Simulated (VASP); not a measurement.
Wanted: the native input for a VASP 6.6.1 run.

* Task: single point
* Functional: PBEsol
* Potentials or basis: VASP PAW PBE potentials, release 64 (Co, O)
* Cutoff: 520 eV
* k mesh: 1 × 1 × 1
* Occupations: gaussian, width 0.1 eV
* Spin: collinear spin, ferromagnetic start
* Starting moments: [2.57, 0.38] μB
* Dipole correction: no
* Further INCAR settings: ALGO = Normal; EDIFF = 1e-06; NBANDS = 18

The structure of CoO lies in POSCAR:

```
CoO
1.0
    1.5210358742      0.8906656969      2.4636617863
   -1.4957237136      0.8860187619      2.4496992169
    0.0086317166     -1.7406833793      2.4438557178
Co O
1 1
Direct
    0.0142096477      0.0226664402     -0.0784363012
    0.5362004835      0.4572190186      0.5337932506
```

These files were run (other wordings do the same):

INCAR

```
SYSTEM = CoO
PREC = Accurate ; ENCUT = 520
EDIFF = 1E-6 ; ISMEAR = 0
SIGMA = 0.1 ; LREAL = .False.
LASPH = .True. ; NELM = 150
ALGO = Normal ; ISIF = 2
LWAVE = .False. ; LCHARG = .False.
ISPIN = 2 ; MAGMOM = 2.57 0.38
LORBIT = 11 ; LMAXMIX = 4
GGA = PS ; NBANDS = 18
```

KPOINTS

```
Automatic mesh
0
Gamma
  1 1 1
  0 0 0
```

Potentials or basis: VASP PAW PBE potentials, release 64 (Co, O).

Launch:

```sh
$ cat potpaw_PBE.64/Co/POTCAR potpaw_PBE.64/O/POTCAR > POTCAR
$ mpirun -np 1 vasp_gam > vasp.out
```

Results of the run:

```yaml
Pressure: -1.1 GPa
Largest_force: 6.687 eV/Å
Net_moment: 3.00 μB per cell
Site_moments: Co +1.99; O +0.74 μB
Valence_electrons_inside_the_program's_atomic_spheres: Co 7.97; O 5.08
```

Caveat: the k points lie up to 2.55 Å⁻¹ apart, too coarse for converged energies, forces and pressures; the PAW data sets were made with another functional, which shifts forces and pressure a little; a cell with one magnetic atom can't hold antiferromagnetic order, which such compounds often take.

Run time: 6.1 s on 1 thread of Intel(R) Xeon(R) Platinum 8488C (Sapphire Rapids), on a shared host, peak memory 0.14 GiB.
